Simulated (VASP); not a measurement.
# NaCl (Pm-3m) in VASP: settings compared

NaCl is run at these levels: LDA, PBE, r2SCAN; tasks: single point.

All numbers are computed with VASP 6.6.1; they aren't measurements. Logs are shortened: lines on timing, memory, paths and dates and some standing lists are left out, and cuts for length are marked.

## Step 1: The cell of the first run

The structure is cubic, space group Pm-3m (No. 221). The conventional cell has a = 3.460 Å, b = 3.460 Å, c = 3.460 Å, α = 90.00°, β = 90.00°, γ = 90.00°. Within 3.9 Å of Na (site symmetry m-3m) lie 8 Cl at 3.00 Å and 6 Na at 3.46 Å. Within 3.9 Å of Cl (site symmetry m-3m) lie 8 Na at 3.00 Å and 6 Cl at 3.46 Å.

## Step 2: Single point, LDA

INCAR reads:

```
SYSTEM = NaCl
  ALGO = Normal
  EDIFF = 1E-6
  ENCUT = 500
  GGA_COMPAT = .False.
  ISIF = 2
  ISMEAR = 0
  LASPH = .True.
  LCHARG = .True.
  LELF = .True.
  LREAL = .False.
  LVHAR = .True.
  LWAVE = .False.
  NBANDS = 14
  NELM = 120
  PREC = Accurate
  SIGMA = 0.01
```

KPOINTS reads:

```
k-points
0
Gamma
  2 2 2
  0 0 0
```

POSCAR reads:

```
NaCl
1.0
    3.4595458397      0.0000000000      0.0000000000
    0.0000000000      3.4595458397      0.0000000000
    0.0000000000      0.0000000000      3.4595458397
Na Cl
1 1
Direct
    0.0000000000      0.0000000000      0.0000000000
    0.5000000000      0.5000000000      0.5000000000
```

Potentials or basis: VASP PAW LDA potentials, release 64 (Na_pv, Cl).

On the command line:

```bash
> cat potpaw_LDA.64/Na_pv/POTCAR potpaw_LDA.64/Cl/POTCAR > POTCAR
> mpirun -np 1 vasp_std > vasp.out
```

OUTCAR:

```text
SYSTEM = NaCl
   EDIFF = 1E-6
   ENCUT = 500
   ISIF = 2
   ISMEAR = 0
   LASPH = .True.
   LREAL = .False.
   NELM = 120
   PREC = Accurate

 ion  position               nearest neighbor table
   1  0.000  0.000  0.000-
   2  0.500  0.500  0.500-

  LATTYP: Found a simple cubic cell.
 ALAT       =     3.4595458397

  Lattice vectors:

 A1 = (   3.4595458397,   0.0000000000,   0.0000000000)
 A2 = (   0.0000000000,   3.4595458397,   0.0000000000)
 A3 = (   0.0000000000,   0.0000000000,   3.4595458397)

Analysis of symmetry for initial positions (statically):
=====================================================================
 Subroutine PRICEL returns:
 Original cell was already a primitive cell.

 Routine SETGRP: Setting up the symmetry group for a
 simple cubic supercell.

 Subroutine GETGRP returns: Found 48 space group operations
 (whereof 48 operations were pure point group operations)
 out of a pool of 48 trial point group operations.

The static configuration has the point symmetry O_h .

Analysis of symmetry for dynamics (positions and initial velocities):
=====================================================================
 Subroutine PRICEL returns:
 Original cell was already a primitive cell.

 Routine SETGRP: Setting up the symmetry group for a
 simple cubic supercell.

 Subroutine GETGRP returns: Found 48 space group operations
 (whereof 48 operations were pure point group operations)
 out of a pool of 48 trial point group operations.

The dynamic configuration has the point symmetry O_h .

 Subroutine INISYM returns: Found 48 space group operations
 (whereof 48 operations are pure point group operations),
 and found     1 'primitive' translations

----------------------------------------------------------------------------------------

                                     Primitive cell

  volume of cell :      41.4054

  direct lattice vectors                    reciprocal lattice vectors
     3.459545840  0.000000000  0.000000000     0.289055282  0.000000000  0.000000000
     0.000000000  3.459545840  0.000000000     0.000000000  0.289055282  0.000000000
     0.000000000  0.000000000  3.459545840     0.000000000  0.000000000  0.289055282

  length of vectors
     3.459545840  3.459545840  3.459545840     0.289055282  0.289055282  0.289055282

[... 66 lines left out ...]
   ISYM   =      2    0-nonsym 1-usesym 2-fastsym
   POTIM  = 0.5000    time-step for ionic-motion
   TEBEG  =    0.0;   TEEND  =   0.0 temperature during run
   PSTRESS=    0.0 pullay stress
   NELECT =      14.0000    total number of electrons
   NUPDOWN=      -1.0000    fix difference up-down
   EMIN   =  10.00;   EMAX   =-10.00  energy-range for DOS
   EFERMI =   0.00;   METHOD = LEGACY
   ISMEAR =     0;   SIGMA  =   0.01  broadening in eV -4-tet -1-fermi 0-gaus
   EFERMI_NEDOS =   21; number of points for ismear=-14 and -15
   IALGO  =     38    algorithm
   IMIX   =      4    mixing-type and parameters
     AMIX     =   0.40;   BMIX     =  1.00
     AMIX_MAG =   1.60;   BMIX_MAG =  1.00
  volume/ion in A,a.u.               =      20.70       139.71
  Fermi-wavevector in a.u.,A,eV,Ry     =   1.140508  2.155248 17.697901  1.300759
  Thomas-Fermi vector in A             =   2.277210
   LORBIT       =      0    0 simple, 1 ext, 2 COOP (PROOUT), +10 PAW based schemes
   GGA     = CA    functional components
   LHFCALC =     F    Hartree Fock is set to
   AEXX    =    0.0000 exact exchange contribution
   IVDW    =     0    specifies the selected vdW correction
   LEPSILON=     F    determine dielectric tensor
   LRPA    =     F    only Hartree local field effects (RPA)
 non-spin polarized calculation
 Gauss-broadening in eV      SIGMA  =   0.01
  energy-cutoff  :      500.00
  volume of cell :       41.41
 maximum number of plane-waves:      1064
 NGX is ok and might be reduce to    28
   NGX = 13   NGY = 13   NGZ = 13

 number of electron      13.9999991 magnetization

 Free energy of the ion-electron system (eV)
  ---------------------------------------------------
  ext. energy  EPLUGINS =         0.00000000
  ---------------------------------------------------
  free energy    TOTEN  =        -6.51159033 eV

  energy without entropy =       -6.51159033  energy(sigma->0) =       -6.51159033

 E-fermi :   0.8407     XC(G=0):  -9.0606

 val. band max:        0.7892970599   @ k =   0.5000   0.5000   0.0000
 cond. band min:       4.2676317565   @ k =   0.0000   0.0000   0.0000
 fundamental gap:      3.4783346966
 Fermi energy:         0.8406729081

 k-point     1 :       0.0000    0.0000    0.0000
  band No.  band energies     occupation
      1     -21.6622      2.00000
      2     -21.6622      2.00000
      3     -21.6622      2.00000
      4     -12.6485      2.00000
      5       0.2255      2.00000
      6       0.2255      2.00000
      7       0.2255      2.00000
      8       4.2676      0.00000
      9       8.7978      0.00000
     10       8.7978      0.00000
     11      16.1292      0.00000
     12      16.1292      0.00000
     13      16.1296      0.00000
     14      16.5744      0.00000
[... 37 lines left out ...]
      1     -21.6937      2.00000
      2     -21.6937      2.00000
      3     -21.6937      2.00000
      4     -11.5913      2.00000
      5      -1.2844      2.00000
      6      -1.2844      2.00000
      7      -1.2844      2.00000
      8       7.2887      0.00000
      9       7.2887      0.00000
     10       7.2887      0.00000
     11      11.9980      0.00000
     12      16.4730      0.00000
     13      16.4730      0.00000
     14      16.4730      0.00000

------------------------ aborting loop because EDIFF is reached ----------------------------------------

  FORCE on cell =-STRESS in cart. coord.  units (eV):
  Direction    XX          YY          ZZ          XY          YZ          ZX
  --------------------------------------------------------------------------------------
  -------------------------------------------------------------------------------------
  Total        0.5372748      0.5372748      0.5372748      0.0000000      0.0000000      0.0000000
  in kB       20.7897750     20.7897750     20.7897750      0.0000000      0.0000000      0.0000000
  external PRESSURE =      20.7897750 kB  Pullay stress =       0.0000000 kB

 VOLUME and BASIS-vectors are now :
 -----------------------------------------------------------------------------
  energy-cutoff  :      500.00
  volume of cell :       41.41
      direct lattice vectors                 reciprocal lattice vectors
     3.459545840  0.000000000  0.000000000     0.289055282  0.000000000  0.000000000
     0.000000000  3.459545840  0.000000000     0.000000000  0.289055282  0.000000000
     0.000000000  0.000000000  3.459545840     0.000000000  0.000000000  0.289055282

 POSITION                                       TOTAL-FORCE (eV/Angst)
 -----------------------------------------------------------------------------------
      0.00000      0.00000      0.00000         0.000000      0.000000      0.000000
      1.72977      1.72977      1.72977         0.000000      0.000000      0.000000
 -----------------------------------------------------------------------------------
    total drift:                               -0.000000      0.000000      0.000000

  FREE ENERGIE OF THE ION-ELECTRON SYSTEM (eV)
  ---------------------------------------------------
  free  energy   TOTEN  =        -6.5115903279 eV

  energy  without entropy=       -6.5115903279  energy(sigma->0) =       -6.51159033
```

OSZICAR:

```text
N       E                     dE             d eps       ncg     rms          rms(c)
DAV:   1     0.100403288501E+03    0.10040E+03   -0.66873E+03   112   0.958E+02
DAV:   2     0.388213999170E+00   -0.10002E+03   -0.87510E+02   130   0.300E+02
DAV:   3    -0.678597346460E+01   -0.71742E+01   -0.71302E+01   136   0.672E+01
DAV:   4    -0.688578168564E+01   -0.99808E-01   -0.99763E-01   130   0.873E+00
DAV:   5    -0.688761397581E+01   -0.18323E-02   -0.18323E-02   148   0.116E+00    0.241E+00
DAV:   6    -0.657210019714E+01    0.31551E+00   -0.32002E-01   150   0.403E+00    0.172E+00
DAV:   7    -0.651770048583E+01    0.54400E-01   -0.97898E-02   158   0.208E+00    0.123E+00
DAV:   8    -0.651194419036E+01    0.57563E-02   -0.12520E-02   118   0.966E-01    0.463E-01
DAV:   9    -0.651159448385E+01    0.34971E-03   -0.72673E-04   154   0.180E-01    0.193E-01
DAV:  10    -0.651159009156E+01    0.43923E-05   -0.98126E-05   144   0.820E-02    0.613E-03
DAV:  11    -0.651159032792E+01   -0.23636E-06   -0.35879E-06   130   0.189E-02
   1 F= -.65115903E+01 E0= -.65115903E+01  d E =-.728367E-14
```

stdout:

```text
POSCAR found type information on POSCAR NaCl
 POSCAR found :  2 types and       2 ions
 scaLAPACK will be used
 LDA part: xc-table for (Slater(with rela. corr.)+CA(PZ))
 , standard interpolation
 POSCAR, INCAR and KPOINTS ok, starting setup
 FFT: planning ... GRIDC
 FFT: planning ... GRID_SOFT
 FFT: planning ... GRID
 WAVECAR not read
 entering main loop
```

Wall time 1.5 s (1 thread of Intel Xeon 6975P-C (Granite Rapids), shared host); peak memory 0.13 GiB.

Results:

| Item | Value |
| --- | --- |
| Free energy | -6.5116 eV |
| Pressure | 2.1 GPa |
| Band gap on the k mesh | 3.48 eV (least direct gap 4.04 eV) |

Caveat: the k points lie up to 0.91 Å⁻¹ apart.

## Step 3: Single point, PBE

INCAR reads:

```
  ALGO = Normal
  EDIFF = 1E-6
  ENCUT = 500
  GGA = PE
  GGA_COMPAT = False
  ISIF = 2
  ISMEAR = 0
  LASPH = True
  LCHARG = True
  LELF = True
  LREAL = False
  LVHAR = True
  LWAVE = False
  NBANDS = 14
  NELM = 120
  PREC = Accurate
  SIGMA = 0.01
```

KPOINTS reads:

```
k-points
0
Gamma
  4 4 4
```

POSCAR is that of step 2.

Potentials or basis: VASP PAW PBE potentials, release 64 (Na_pv, Cl).

On the command line:

```bash
> cat potpaw_PBE.64/Na_pv/POTCAR potpaw_PBE.64/Cl/POTCAR > POTCAR
> mpirun -np 1 vasp_std > vasp.out
```

Wall time 3.1 s (1 thread of Intel Xeon 6975P-C (Granite Rapids), shared host); peak memory 0.14 GiB.

It converged, with:

```
Free energy            : -6.4530 eV
Pressure               : 1.2 GPa
Band gap on the k mesh : 4.10 eV (least direct gap 4.62 eV)
```

Levels at points of the mesh, in eV from the valence-band top:
| k point | band 5 | band 6 | band 7 | band 8 | band 9 | band 10 |
| --- | --- | --- | --- | --- | --- | --- |
| (0.00, 0.00, 0.00) | -0.52 | -0.52 | -0.52 | 4.10 | 8.53 | 8.53 |
| (0.50, 0.00, 0.00) | -3.11 | -0.27 | -0.27 | 7.03 | 8.81 | 10.49 |
| (0.50, 0.50, 0.00) | -2.39 | -2.39 | 0.00 | 5.53 | 9.96 | 11.27 |
| (0.50, 0.50, 0.50) | -1.96 | -1.96 | -1.96 | 7.11 | 7.11 | 7.11 |

Caveat: the k points lie up to 0.45 Å⁻¹ apart. A k mesh can miss the band edges.

(Part 1 of 2 ends here.)
